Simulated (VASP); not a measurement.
# ZnCu (Pm-3m) in VASP: further runs

ZnCu is run at these levels: PBE; tasks: single point.

All numbers are computed with VASP 6.6.1; they aren't measurements. Logs are shortened: lines on timing, memory, paths and dates and some standing lists are left out, and cuts for length are marked.

### 1 The cell of the first run

The structure is cubic, space group Pm-3m (No. 221). Conventional cell: a = 2.885 Å, b = 2.885 Å, c = 2.885 Å, α = 90.00°, β = 90.00°, γ = 90.00°. Zn (site symmetry m-3m) has 8 Cu at 2.50 Å and 6 Zn at 2.89 Å within 3.3 Å. Cu (site symmetry m-3m) has 8 Zn at 2.50 Å and 6 Cu at 2.89 Å within 3.3 Å.

### 2 Single point, PBE (12.01 Å³/atom)

The input, INCAR:

```
SYSTEM = ZnCu
PREC = Accurate
ENCUT = 520
EDIFF = 1E-7
ISMEAR = -1
SIGMA = 0.08
LREAL = .False.
LASPH = .True.
NELM = 100
ALGO = Normal
ISIF = 2
LWAVE = .False.
LCHARG = .True.
GGA = PE
LELF = .True.
LVHAR = .True.
NBANDS = 18
```

The input, KPOINTS:

```
Automatic mesh
0
Gamma
  14 14 14
  0 0 0
```

The input, POSCAR:

```
ZnCu
1.0
    2.8853925032      0.0000000000      0.0000000000
    0.0000000000      2.8853925032      0.0000000000
    0.0000000000      0.0000000000      2.8853925032
Zn Cu
1 1
Direct
    0.5000000000      0.5000000000      0.5000000000
    0.0000000000      0.0000000000      0.0000000000
```

Potentials or basis: VASP PAW PBE potentials, release 64 (Zn, Cu).

Started as:

```bash
$ cat potpaw_PBE.64/Zn/POTCAR potpaw_PBE.64/Cu/POTCAR > POTCAR
$ mpirun -np 1 vasp_std > vasp.out
```

OUTCAR:

```text
SYSTEM = ZnCu
   PREC = Accurate
   ENCUT = 520
   EDIFF = 1E-7
   ISMEAR = -1
   LREAL = .False.
   LASPH = .True.
   NELM = 100
   ISIF = 2
   GGA = PE

 ion  position               nearest neighbor table
   1  0.500  0.500  0.500-   2 2.50   2 2.50   2 2.50   2 2.50   2 2.50   2 2.50   2 2.50   2 2.50

   2  0.000  0.000  0.000-   1 2.50   1 2.50   1 2.50   1 2.50   1 2.50   1 2.50   1 2.50   1 2.50

  LATTYP: Found a simple cubic cell.
 ALAT       =     2.8853925032

  Lattice vectors:

 A1 = (   2.8853925032,   0.0000000000,   0.0000000000)
 A2 = (   0.0000000000,   2.8853925032,   0.0000000000)
 A3 = (   0.0000000000,   0.0000000000,   2.8853925032)

Analysis of symmetry for initial positions (statically):
=====================================================================
 Subroutine PRICEL returns:
 Original cell was already a primitive cell.

 Routine SETGRP: Setting up the symmetry group for a
 simple cubic supercell.

 Subroutine GETGRP returns: Found 48 space group operations
 (whereof 48 operations were pure point group operations)
 out of a pool of 48 trial point group operations.

The static configuration has the point symmetry O_h .

Analysis of symmetry for dynamics (positions and initial velocities):
=====================================================================
 Subroutine PRICEL returns:
 Original cell was already a primitive cell.

 Routine SETGRP: Setting up the symmetry group for a
 simple cubic supercell.

 Subroutine GETGRP returns: Found 48 space group operations
 (whereof 48 operations were pure point group operations)
 out of a pool of 48 trial point group operations.

The dynamic configuration has the point symmetry O_h .

 Subroutine INISYM returns: Found 48 space group operations
 (whereof 48 operations are pure point group operations),
 and found     1 'primitive' translations

----------------------------------------------------------------------------------------

                                     Primitive cell

  volume of cell :      24.0223

  direct lattice vectors                    reciprocal lattice vectors
     2.885392503  0.000000000  0.000000000     0.346573299  0.000000000  0.000000000
     0.000000000  2.885392503  0.000000000     0.000000000  0.346573299  0.000000000
     0.000000000  0.000000000  2.885392503     0.000000000  0.000000000  0.346573299

  length of vectors
     2.885392503  2.885392503  2.885392503     0.346573299  0.346573299  0.346573299

  position of ions in fractional coordinates (direct lattice)
     0.500000000  0.500000000  0.500000000
     0.000000000  0.000000000  0.000000000

  ion indices of the primitive-cell ions
   primitive index   ion index
                 1           1
                 2           2

----------------------------------------------------------------------------------------

 KPOINTS: Automatic mesh

Automatic generation of k-mesh.
 Grid dimensions read from file:
 generate k-points for:   14   14   14

 Generating k-lattice:

  Cartesian coordinates                     Fractional coordinates (reciprocal lattice)
     0.024755236  0.000000000  0.000000000     0.071428571  0.000000000  0.000000000
     0.000000000  0.024755236  0.000000000     0.000000000  0.071428571  0.000000000
     0.000000000  0.000000000  0.024755236     0.000000000  0.000000000  0.071428571

  Length of vectors
     0.024755236  0.024755236  0.024755236

  Shift w.r.t. Gamma in fractional coordinates (k-lattice)
     0.000000000  0.000000000  0.000000000

 Subroutine IBZKPT returns following result:
 ===========================================

 Found    120 irreducible k-points:

 Following reciprocal coordinates:
            Coordinates               Weight
  0.000000  0.000000  0.000000      1.000000
  0.071429  0.000000  0.000000      6.000000
  0.142857  0.000000  0.000000      6.000000
  0.214286  0.000000  0.000000      6.000000
  0.285714  0.000000  0.000000      6.000000
  0.357143  0.000000  0.000000      6.000000
[... 16 lines left out ...]
  0.285714  0.214286  0.000000     24.000000
  0.357143  0.214286  0.000000     24.000000
 [... further k-points ...]
   k-points           NKPTS =    120   k-points in BZ     NKDIM =    120   number of bands    NBANDS=     18
   number of dos      NEDOS =    301   number of ions     NIONS =      2
   total plane-waves  NPLWV =  13824
   dimension x,y,z NGX =    24 NGY =   24 NGZ =   24
   dimension x,y,z NGXF=    48 NGYF=   48 NGZF=   48
   ions per type =               1   1
   NGX,Y,Z   is equivalent  to a cutoff of  13.83, 13.83, 13.83 a.u.
   NGXF,Y,Z  is equivalent  to a cutoff of  27.66, 27.66, 27.66 a.u.
 SYSTEM =  ZnCu
   PREC   = accura    normal or accurate (medium, high low for compatibility)
   ISTART =      0    job   : 0-new  1-cont  2-samecut
   ICHARG =      2    charge: 1-file 2-atom 10-const
   ISPIN  =      1    spin polarized calculation?
   LNONCOLLINEAR =      F non collinear calculations
   LSORBIT =      F    spin-orbit coupling
   LASPH  =      T    aspherical Exc in radial PAW
   ENCUT  =  520.0 eV  38.22 Ry    6.18 a.u.   5.36  5.36  5.36*2*pi/ulx,y,z
   NELM   =    100;   NELMIN=  2; NELMDL= -5     # of ELM steps
   EDIFF  = 0.1E-06   stopping-criterion for ELM
   LREAL  =      F    real-space projection
   EDIFFG = 0.1E-05   stopping-criterion for IOM
   NSW    =      0    number of steps for IOM
   IBRION =     -1    ionic relax: 0-MD 1-quasi-New 2-CG
   NFREE  =      0    steps in history (QN), initial steepest desc. (CG)
   ISIF   =      2    stress and relaxation
   ISYM   =      2    0-nonsym 1-usesym 2-fastsym
   POTIM  = 0.5000    time-step for ionic-motion
   TEBEG  =    0.0;   TEEND  =   0.0 temperature during run
   PSTRESS=    0.0 pullay stress
   NELECT =      23.0000    total number of electrons
   NUPDOWN=      -1.0000    fix difference up-down
   EMIN   =  10.00;   EMAX   =-10.00  energy-range for DOS
   EFERMI =   0.00;   METHOD = LEGACY
   ISMEAR =    -1;   SIGMA  =   0.08  broadening in eV -4-tet -1-fermi 0-gaus
   EFERMI_NEDOS =   21; number of points for ismear=-14 and -15
   IALGO  =     38    algorithm
   IMIX   =      4    mixing-type and parameters
     AMIX     =   0.40;   BMIX     =  1.00
     AMIX_MAG =   1.60;   BMIX_MAG =  1.00
  volume/ion in A,a.u.               =      12.01        81.06
  Fermi-wavevector in a.u.,A,eV,Ry     =   1.613538  3.049145 35.422836  2.603505
  Thomas-Fermi vector in A             =   2.708591
   LORBIT       =      0    0 simple, 1 ext, 2 COOP (PROOUT), +10 PAW based schemes
   GGA     = PE    functional components
   LHFCALC =     F    Hartree Fock is set to
   AEXX    =    0.0000 exact exchange contribution
   IVDW    =     0    specifies the selected vdW correction
   LEPSILON=     F    determine dielectric tensor
   LRPA    =     F    only Hartree local field effects (RPA)
 non-spin polarized calculation
  energy-cutoff  :      520.00
  volume of cell :       24.02
 maximum number of plane-waves:       672
 NGX is ok and might be reduce to    24

 number of electron      22.9999980 magnetization

 Free energy of the ion-electron system (eV)
  ---------------------------------------------------
  ext. energy  EPLUGINS =         0.00000000
  ---------------------------------------------------
  free energy    TOTEN  =        -4.94738616 eV

  energy without entropy =       -4.93926293  energy(sigma->0) =       -4.94332454

 E-fermi :   6.1795     XC(G=0): -12.7491

 val. band max:        6.0373737227   @ k =   0.3571   0.2143   0.1429
 cond. band min:       6.1896458771   @ k =   0.4286   0.3571   0.2143
 fundamental gap:      0.1522721544
 Fermi energy:         6.1794807375

 k-point     1 :       0.0000    0.0000    0.0000
  band No.  band energies     occupation
      1      -4.6784      2.00000
      2      -1.9239      2.00000
      3      -1.9239      2.00000
      4      -1.1204      2.00000
      5      -1.1204      2.00000
      6      -1.1204      2.00000
[... 10 lines left out ...]
     17      19.4432      0.00000
     18      30.1990      0.00000

 k-point     2 :       0.0714    0.0000    0.0000
  band No.  band energies     occupation
      1      -4.5819      2.00000
      2      -1.9109      2.00000
      3      -1.9015      2.00000
      4      -1.1294      2.00000
      5      -1.1294      2.00000
      6      -1.1155      2.00000
[... 10 lines left out ...]
     17      19.9880      0.00000
     18      29.1291      0.00000

 k-point     3 :       0.1429    0.0000    0.0000
  band No.  band energies     occupation
      1      -4.2953      2.00000
      2      -1.8742      2.00000
      3      -1.8368      2.00000
      4      -1.1543      2.00000
      5      -1.1543      2.00000
      6      -1.1017      2.00000
[... 10 lines left out ...]
     17      21.9384      0.00000
     18      27.3921      0.00000

 k-point     4 :       0.2143    0.0000    0.0000
  band No.  band energies     occupation
      1      -3.8306      2.00000
      2      -1.8203      2.00000
      3      -1.7340      2.00000
      4      -1.1903      2.00000
      5      -1.1903      2.00000
      6      -1.0816      2.00000
[... 10 lines left out ...]
     17      24.6051      0.00000
     18      25.7266      0.00000

 k-point     5 :       0.2857    0.0000    0.0000
  band No.  band energies     occupation
      1      -3.2195      2.00000
      2      -1.7590      2.00000
      3      -1.5884      2.00000
      4      -1.2300      2.00000
      5      -1.2300      2.00000
      6      -1.0591      2.00000
[... 10 lines left out ...]
     17      23.8797      0.00000
     18      23.8797      0.00000

 k-point     6 :       0.3571    0.0000    0.0000
  band No.  band energies     occupation
      1      -2.5607      2.00000
      2      -1.7025      2.00000
      3      -1.3430      2.00000
      4      -1.2656      2.00000
      5      -1.2656      2.00000
      6      -1.0386      2.00000
[... 10 lines left out ...]
     17      22.0453      0.00000
     18      22.0453      0.00000

 k-point     7 :       0.4286    0.0000    0.0000
  band No.  band energies     occupation
      1      -2.1068      2.00000
      2      -1.6625      2.00000
      3      -1.2902      2.00000
      4      -1.2902      2.00000
      5      -1.0243      2.00000
      6      -0.8291      2.00000
[... 10 lines left out ...]
     17      20.3385      0.00000
     18      20.6462      0.00000

 k-point     8 :       0.5000    0.0000    0.0000
  band No.  band energies     occupation
      1      -1.9798      2.00000
      2      -1.6481      2.00000
      3      -1.2989      2.00000
      4      -1.2989      2.00000
      5      -1.0191      2.00000
      6      -0.3271      2.00000
[... 10 lines left out ...]
     17      19.9937      0.00000
     18      21.2906      0.00000
[... 229 lines left out ...]
     17      22.3503      0.00000
     18      23.3365      0.00000

 k-point    20 :       0.4286    0.1429    0.0000
  band No.  band energies     occupation
      1      -1.9669      2.00000
      2      -1.6214      2.00000
      3      -1.5257      2.00000
      4      -1.3136      2.00000
      5      -1.1044      2.00000
      6      -0.3700      2.00000
[... 10 lines left out ...]
     17      20.6764      0.00000
     18      22.3295      0.00000

 k-point    21 :       0.5000    0.1429    0.0000
  band No.  band energies     occupation
      1      -1.8554      2.00000
      2      -1.5881      2.00000
      3      -1.5641      2.00000
      4      -1.3230      2.00000
      5      -1.1034      2.00000
      6       0.2698      2.00000
[... 10 lines left out ...]
     17      20.7956      0.00000
     18      21.6552      0.00000

 k-point    22 :       0.2143    0.2143    0.0000
  band No.  band energies     occupation
      1      -3.0634      2.00000
      2      -1.7287      2.00000
      3      -1.5746      2.00000
      4      -1.2352      2.00000
      5      -1.2196      2.00000
      6      -1.1404      2.00000
[... 10 lines left out ...]
     17      24.3512      0.00000
     18      25.6504      0.00000

 k-point    23 :       0.2857    0.2143    0.0000
  band No.  band energies     occupation
      1      -2.5725      2.00000
      2      -1.7023      2.00000
      3      -1.4694      2.00000
      4      -1.2726      2.00000
      5      -1.1620      2.00000
      6      -1.1172      2.00000
[... 10 lines left out ...]
     17      24.3929      0.00000
     18      24.6437      0.00000

 k-point    24 :       0.3571    0.2143    0.0000
  band No.  band energies     occupation
      1      -2.1541      2.00000
      2      -1.6997      2.00000
      3      -1.4184      2.00000
      4      -1.3109      2.00000
      5      -1.1769      2.00000
      6      -0.7173      2.00000
[... 10 lines left out ...]
     17      22.6851      0.00000
     18      23.5024      0.00000

 [... further k-points ...]

------------------------ aborting loop because EDIFF is reached ----------------------------------------

  FORCE on cell =-STRESS in cart. coord.  units (eV):
  Direction    XX          YY          ZZ          XY          YZ          ZX
  --------------------------------------------------------------------------------------
  -------------------------------------------------------------------------------------
  Total        1.7899913      1.7899913      1.7899913      0.0000000     -0.0000000      0.0000000
  in kB      119.3841880    119.3841880    119.3841880      0.0000000     -0.0000000      0.0000000
  external PRESSURE =     119.3841880 kB  Pullay stress =       0.0000000 kB

 VOLUME and BASIS-vectors are now :
 -----------------------------------------------------------------------------
  energy-cutoff  :      520.00
  volume of cell :       24.02
      direct lattice vectors                 reciprocal lattice vectors
     2.885392503  0.000000000  0.000000000     0.346573299  0.000000000  0.000000000
     0.000000000  2.885392503  0.000000000     0.000000000  0.346573299  0.000000000
     0.000000000  0.000000000  2.885392503     0.000000000  0.000000000  0.346573299

 POSITION                                       TOTAL-FORCE (eV/Angst)
 -----------------------------------------------------------------------------------
      1.44270      1.44270      1.44270         0.000000      0.000000      0.000000
      0.00000      0.00000      0.00000         0.000000      0.000000      0.000000
 -----------------------------------------------------------------------------------
    total drift:                                0.000000      0.000000     -0.000000

  FREE ENERGIE OF THE ION-ELECTRON SYSTEM (eV)
  ---------------------------------------------------
  free  energy   TOTEN  =        -4.9473861592 eV

  energy  without entropy=       -4.9392629297  energy(sigma->0) =       -4.94332454
```

Wall time 38 s (1 thread of AMD EPYC 7R13 (Zen 3), shared host); peak memory 0.15 GiB.

Results:

```yaml
Free_energy: -4.9474 eV
Pressure: 11.9 GPa
Band_gap_on_the_k_mesh: zero (an odd number of electrons rules out a gap without spin polarisation)
```

Caveat: the cell stands under pressure.

[end of part 1 of 2]

The gap in the log of VASP goes by the Fermi energy; the results here count the filled bands.